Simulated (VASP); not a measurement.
# Te2Mo (P-3m1) in VASP: relaxation of cell and atoms with PBE+D3(BJ)

Aim: the relaxation of cell and atoms of Te2Mo with PBE+D3(BJ).

Everything below comes from runs of VASP 6.6.1. Logs are shortened: lines on timing, memory, paths and dates and some standing lists are left out, and cuts for length are marked.

### 1 The cell of the first run

The typed cell holds 6 atoms: a = 3.495 Å, b = 3.495 Å, c = 13.691 Å, α = 90.00°, β = 90.00°, γ = 120.00°.

### 2 Relaxation of cell and atoms, PBE+D3(BJ)

File INCAR:

```
SYSTEM = Te2Mo
  PREC = Accurate
  ENCUT = 500
  EDIFF = 1E-7
  ISMEAR = 0
  SIGMA = 0.02
  LREAL = .False.
  LASPH = .True.
  NELM = 120
  ALGO = Normal
  ISIF = 3
  LWAVE = .False.
  LCHARG = .False.
  GGA = PE
  IVDW = 12
  IBRION = 2
  NSW = 80
  EDIFFG = -0.01
  GGA_COMPAT = .False.
  NELMIN = 4
```

File KPOINTS:

```
regular mesh
0
Gamma
  9 9 2
  0 0 0
```

File POSCAR:

```
Te2Mo
1.0
    3.4953548766      0.0000000000      0.0000000000
   -1.7476774383      3.0270661184      0.0000000000
    0.0000000000      0.0000000000     13.6906200262
Mo Te
2 4
Direct
    0.6666666667      0.3333333333      0.2501182272
    0.3333333333      0.6666666667      0.7498817728
    0.3333333333      0.6666666667      0.3828792776
    0.6666666667      0.3333333333      0.8826504426
    0.3333333333      0.6666666667      0.1173495574
    0.6666666667      0.3333333333      0.6171207224
```

Potentials or basis: VASP PAW PBE potentials, release 64 (Mo_sv, Te).

Launch:

```
$ cat potpaw_PBE.64/Mo_sv/POTCAR potpaw_PBE.64/Te/POTCAR > POTCAR
$ mpirun -np 1 vasp_std > vasp.out
```

OUTCAR:

```text
SYSTEM = Te2Mo
   PREC = Accurate
   ENCUT = 500
   EDIFF = 1E-7
   ISMEAR = 0
   LREAL = .False.
   LASPH = .True.
   NELM = 120
   ISIF = 3
   GGA = PE
   IVDW = 12
   IBRION = 2
   NSW = 80
   EDIFFG = -0.01
   NELMIN = 4
 IVDW          = 12

 ion  position               nearest neighbor table
   1  0.667  0.333  0.250-   3 2.72   3 2.72   3 2.72   5 2.72   5 2.72   5 2.72
   2  0.333  0.667  0.750-   6 2.72   6 2.72   6 2.72   4 2.72   4 2.72   4 2.72
   3  0.333  0.667  0.383-   1 2.72   1 2.72   1 2.72   5 3.64
   4  0.667  0.333  0.883-   2 2.72   2 2.72   2 2.72   6 3.64
   5  0.333  0.667  0.117-   1 2.72   1 2.72   1 2.72   3 3.64
   6  0.667  0.333  0.617-   2 2.72   2 2.72   2 2.72   4 3.64

  LATTYP: Found a hexagonal cell.
 ALAT       =     3.4953548766
 C/A-ratio  =     3.9168040183

  Lattice vectors:

 A1 = (   3.4953548766,   0.0000000000,   0.0000000000)
 A2 = (  -1.7476774383,   3.0270661184,   0.0000000000)
 A3 = (   0.0000000000,   0.0000000000,  13.6906200262)

Analysis of symmetry for initial positions (statically):
=====================================================================
 Subroutine PRICEL returns:
 Original cell was already a primitive cell.

 Routine SETGRP: Setting up the symmetry group for a
 hexagonal supercell.

 Subroutine GETGRP returns: Found 12 space group operations
 (whereof 12 operations were pure point group operations)
 out of a pool of 24 trial point group operations.

The static configuration has the point symmetry D_3d.

Analysis of symmetry for dynamics (positions and initial velocities):
=====================================================================
 Subroutine PRICEL returns:
 Original cell was already a primitive cell.

 Routine SETGRP: Setting up the symmetry group for a
 hexagonal supercell.

 Subroutine GETGRP returns: Found 12 space group operations
 (whereof 12 operations were pure point group operations)
 out of a pool of 24 trial point group operations.

The dynamic configuration has the point symmetry D_3d.

 Subroutine INISYM returns: Found 12 space group operations
 (whereof 12 operations are pure point group operations),
 and found     1 'primitive' translations

----------------------------------------------------------------------------------------

                                     Primitive cell

  volume of cell :     144.8559

  direct lattice vectors                    reciprocal lattice vectors
     3.495354877  0.000000000  0.000000000     0.286093983  0.165176438  0.000000000
    -1.747677438  3.027066118  0.000000000     0.000000000  0.330352877  0.000000000
     0.000000000  0.000000000 13.690620026     0.000000000  0.000000000  0.073042711

  length of vectors
     3.495354877  3.495354877 13.690620026     0.330352877  0.330352877  0.073042711

  position of ions in fractional coordinates (direct lattice)
     0.666666667  0.333333333  0.250118227
     0.333333333  0.666666667  0.749881773
     0.333333333  0.666666667  0.382879278
     0.666666667  0.333333333  0.882650443
     0.333333333  0.666666667  0.117349557
     0.666666667  0.333333333  0.617120722

  ion indices of the primitive-cell ions
   primitive index   ion index
                 1           1
                 2           2
                 3           3
                 4           4
                 5           5
                 6           6

----------------------------------------------------------------------------------------

 KPOINTS: regular mesh

Automatic generation of k-mesh.
 Grid dimensions read from file:
 generate k-points for:    9    9    2

 Generating k-lattice:

  Cartesian coordinates                     Fractional coordinates (reciprocal lattice)
     0.031788220  0.018352938  0.000000000     0.111111111  0.000000000  0.000000000
     0.000000000  0.036705875  0.000000000     0.000000000  0.111111111  0.000000000
     0.000000000  0.000000000  0.036521355     0.000000000  0.000000000  0.500000000

  Length of vectors
     0.036705875  0.036705875  0.036521355

  Shift w.r.t. Gamma in fractional coordinates (k-lattice)
     0.000000000  0.000000000  0.000000000

 Subroutine IBZKPT returns following result:
 ===========================================

 Found     24 irreducible k-points:

 Following reciprocal coordinates:
            Coordinates               Weight
  0.000000  0.000000  0.000000      1.000000
  0.111111  0.000000  0.000000      6.000000
  0.222222  0.000000  0.000000      6.000000
  0.333333 -0.000000  0.000000      6.000000
  0.444444  0.000000  0.000000      6.000000
  0.111111  0.111111  0.000000      6.000000
[... 16 lines left out ...]
  0.333333  0.222222  0.500000     12.000000
  0.333333  0.333333  0.500000      2.000000
   k-points           NKPTS =     24   k-points in BZ     NKDIM =     24   number of bands    NBANDS=     31
   number of dos      NEDOS =    301   number of ions     NIONS =      6
   total plane-waves  NPLWV =  78400
   dimension x,y,z NGX =    28 NGY =   28 NGZ =  100
   dimension x,y,z NGXF=    56 NGYF=   56 NGZF=  200
   ions per type =               2   4
   NGX,Y,Z   is equivalent  to a cutoff of  13.32, 13.32, 12.14 a.u.
   NGXF,Y,Z  is equivalent  to a cutoff of  26.63, 26.63, 24.29 a.u.
 SYSTEM =  Te2Mo
   PREC   = accura    normal or accurate (medium, high low for compatibility)
   ISTART =      0    job   : 0-new  1-cont  2-samecut
   ICHARG =      2    charge: 1-file 2-atom 10-const
   ISPIN  =      1    spin polarized calculation?
   LNONCOLLINEAR =      F non collinear calculations
   LSORBIT =      F    spin-orbit coupling
   LASPH  =      T    aspherical Exc in radial PAW
   ENCUT  =  500.0 eV  36.75 Ry    6.06 a.u.   6.37  6.37 24.96*2*pi/ulx,y,z
   NELM   =    120;   NELMIN=  4; NELMDL= -5     # of ELM steps
   EDIFF  = 0.1E-06   stopping-criterion for ELM
   LREAL  =      F    real-space projection
   EDIFFG = -.1E-01   stopping-criterion for IOM
   NSW    =     80    number of steps for IOM
   IBRION =      2    ionic relax: 0-MD 1-quasi-New 2-CG
   NFREE  =      1    steps in history (QN), initial steepest desc. (CG)
   ISIF   =      3    stress and relaxation
   ISYM   =      2    0-nonsym 1-usesym 2-fastsym
   POTIM  = 0.5000    time-step for ionic-motion
   TEBEG  =    0.0;   TEEND  =   0.0 temperature during run
   PSTRESS=    0.0 pullay stress
   NELECT =      52.0000    total number of electrons
   NUPDOWN=      -1.0000    fix difference up-down
   EMIN   =  10.00;   EMAX   =-10.00  energy-range for DOS
   EFERMI =   0.00;   METHOD = LEGACY
   ISMEAR =     0;   SIGMA  =   0.02  broadening in eV -4-tet -1-fermi 0-gaus
   EFERMI_NEDOS =   21; number of points for ismear=-14 and -15
   IALGO  =     38    algorithm
   IMIX   =      4    mixing-type and parameters
     AMIX     =   0.40;   BMIX     =  1.00
     AMIX_MAG =   1.60;   BMIX_MAG =  1.00
  volume/ion in A,a.u.               =      24.14       162.92
  Fermi-wavevector in a.u.,A,eV,Ry     =   1.163493  2.198683 18.418430  1.353716
  Thomas-Fermi vector in A             =   2.300042
   LORBIT       =      0    0 simple, 1 ext, 2 COOP (PROOUT), +10 PAW based schemes
   GGA     = PE    functional components
   LHFCALC =     F    Hartree Fock is set to
   AEXX    =    0.0000 exact exchange contribution
   IVDW    =    12    specifies the selected vdW correction
   LEPSILON=     F    determine dielectric tensor
   LRPA    =     F    only Hartree local field effects (RPA)
 conjugate gradient relaxation of ions
 non-spin polarized calculation
 Gauss-broadening in eV      SIGMA  =   0.02
  energy-cutoff  :      500.00
  volume of cell :      144.86
 maximum number of plane-waves:      3711
 NGX is ok and might be reduce to    28
   NGX = 13   NGY = 13   NGZ = 49

--------------------------------------- Ionic step        1  -------------------------------------------

 number of electron      51.9999997 magnetization

 Free energy of the ion-electron system (eV)
  ---------------------------------------------------
  ext. energy  EPLUGINS =         0.00000000
  ---------------------------------------------------
  free energy    TOTEN  =       -35.90208363 eV

  energy without entropy =      -35.90208363  energy(sigma->0) =      -35.90208363

------------------------ aborting loop because EDIFF is reached ----------------------------------------

 Edisp (eV)   -3.32834

 E8    (eV) :    -1.5336

  FORCE on cell =-STRESS in cart. coord.  units (eV):
  Direction    XX          YY          ZZ          XY          YZ          ZX
  --------------------------------------------------------------------------------------
  -------------------------------------------------------------------------------------
  Total       0.04006     0.04006     0.08963    -0.00000     0.00000     0.00000
  in kB       0.44313     0.44313     0.99140    -0.00000     0.00000     0.00000
  external pressure =        0.63 kB  Pullay stress =        0.00 kB

 VOLUME and BASIS-vectors are now :
 -----------------------------------------------------------------------------
  energy-cutoff  :      500.00
  volume of cell :      144.86
      direct lattice vectors                 reciprocal lattice vectors
     3.495354877  0.000000000  0.000000000     0.286093983  0.165176438  0.000000000
    -1.747677438  3.027066118  0.000000000     0.000000000  0.330352877  0.000000000
     0.000000000  0.000000000 13.690620026     0.000000000  0.000000000  0.073042711

 POSITION                                       TOTAL-FORCE (eV/Angst)
 -----------------------------------------------------------------------------------
      1.74768      1.00902      3.42427        -0.000000     -0.000000     -0.002025
     -0.00000      2.01804     10.26635        -0.000000      0.000000      0.002025
     -0.00000      2.01804      5.24185         0.000000      0.000000      0.009913
      1.74768      1.00902     12.08403         0.000000      0.000000      0.012171
     -0.00000      2.01804      1.60659         0.000000     -0.000000     -0.012171
      1.74768      1.00902      8.44877         0.000000     -0.000000     -0.009913
 -----------------------------------------------------------------------------------
    total drift:                                0.000000     -0.000000      0.000000
[... 34 lines left out ...]
 POSITION                                       TOTAL-FORCE (eV/Angst)
 -----------------------------------------------------------------------------------
      1.74824      1.00935      3.42664        -0.000000     -0.000000     -0.001051
     -0.00000      2.01869     10.27384         0.000000      0.000000      0.001051
     -0.00000      2.01869      5.24611         0.000000     -0.000000     -0.020400
      1.74824      1.00935     12.09333         0.000000     -0.000000     -0.017364
     -0.00000      2.01869      1.60716        -0.000000      0.000000      0.017364
      1.74824      1.00935      8.45438         0.000000      0.000000      0.020400
 -----------------------------------------------------------------------------------
    total drift:                               -0.000000      0.000000      0.000000

  FREE ENERGIE OF THE ION-ELECTRON SYSTEM (eV)
  ---------------------------------------------------
  free  energy   TOTEN  =       -39.2303710501 eV

  energy  without entropy=      -39.2303710501  energy(sigma->0) =      -39.23037105

--------------------------------------- Ionic step        3  -------------------------------------------

 number of electron      51.9999997 magnetization

 Free energy of the ion-electron system (eV)
  ---------------------------------------------------
  ext. energy  EPLUGINS =         0.00000000
  ---------------------------------------------------
  free energy    TOTEN  =       -35.90362098 eV

  energy without entropy =      -35.90362098  energy(sigma->0) =      -35.90362098

 E-fermi :   8.8498     XC(G=0): -10.6468

 val. band max:        8.6441950007   @ k =   0.0000   0.0000   0.0000
 cond. band min:       9.3088214021   @ k =   0.2222   0.2222   0.0000
 fundamental gap:      0.6646264014
 Fermi energy:         8.8498317756

 k-point     1 :       0.0000    0.0000    0.0000
  band No.  band energies     occupation
      1     -52.2098      2.00000
      2     -52.2098      2.00000
      3     -26.3871      2.00000
      4     -26.3871      2.00000
      5     -26.2452      2.00000
      6     -26.2452      2.00000
[... 23 lines left out ...]
     30      11.6999      0.00000
     31      11.7104      0.00000
[... 797 lines left out ...]
 VOLUME and BASIS-vectors are now :
 -----------------------------------------------------------------------------
  energy-cutoff  :      500.00
  volume of cell :      144.92
      direct lattice vectors                 reciprocal lattice vectors
     3.495727002 -0.000000000  0.000000000     0.286063528  0.165158855 -0.000000000
    -1.747863501  3.027388388  0.000000000     0.000000000  0.330317710 -0.000000000
     0.000000000  0.000000000 13.693880914     0.000000000  0.000000000  0.073025317

 POSITION                                       TOTAL-FORCE (eV/Angst)
 -----------------------------------------------------------------------------------
      1.74786      1.00913      3.42506         0.000000      0.000000     -0.001700
     -0.00000      2.01826     10.26882         0.000000     -0.000000      0.001700
     -0.00000      2.01826      5.24326        -0.000000     -0.000000     -0.000182
      1.74786      1.00913     12.08710        -0.000000      0.000000      0.002326
     -0.00000      2.01826      1.60678        -0.000000     -0.000000     -0.002326
      1.74786      1.00913      8.45062        -0.000000      0.000000      0.000182
 -----------------------------------------------------------------------------------
    total drift:                               -0.000000      0.000000     -0.000000

  FREE ENERGIE OF THE ION-ELECTRON SYSTEM (eV)
  ---------------------------------------------------
  free  energy   TOTEN  =       -39.2304397335 eV

  energy  without entropy=      -39.2304397335  energy(sigma->0) =      -39.23043973

 reached required accuracy - stopping structural energy minimisation
```

It took 4.8 min on 1 thread of Oxide Virtual Turin-like, shared host; peak memory 0.3 GiB.

Results:

```yaml
Free_energy: -39.2304 eV
Relaxed_volume: 24.15 Å³/atom
Relaxed_cell: a = 3.496 Å, b = 3.496 Å, c = 13.694 Å, α = 90.00°, β = 90.00°, γ = 120.00°
Space_group_after_relaxing_to_0.1_Å: P6_3/mmc (No. 194)
Energy_gained_by_relaxing: 0.0 meV/atom
Ionic_steps: 3
Pressure_after_relaxing: 0.0 GPa
Band_gap_on_the_k_mesh: 0.66 eV (least direct gap 1.03 eV)
Dispersion_energy_per_atom: -0.554 eV
```

Forces in eV/Å, atoms in the order of the input:
```
Mo   0.000  0.000 -0.002
Mo   0.000  0.000  0.002
Te   0.000  0.000  0.000
Te   0.000  0.000  0.002
Te   0.000  0.000 -0.002
Te   0.000  0.000  0.000
```

Final structure:
```xyz
6
Lattice="3.4957 0.0000 0.0000 -1.7479 3.0274 0.0000 0.0000 0.0000 13.6939" Properties=species:S:1:pos:R:3 pbc="T T T"
Mo    1.7479    1.0091    3.4251
Mo    0.0000    2.0183   10.2688
Te    0.0000    2.0183    5.2433
Te    1.7479    1.0091   12.0871
Te    0.0000    2.0183    1.6068
Te    1.7479    1.0091    8.4506
```

Caveat: spin-orbit coupling is left out, which moves the levels of the heavy elements. A k mesh can miss the band edges.
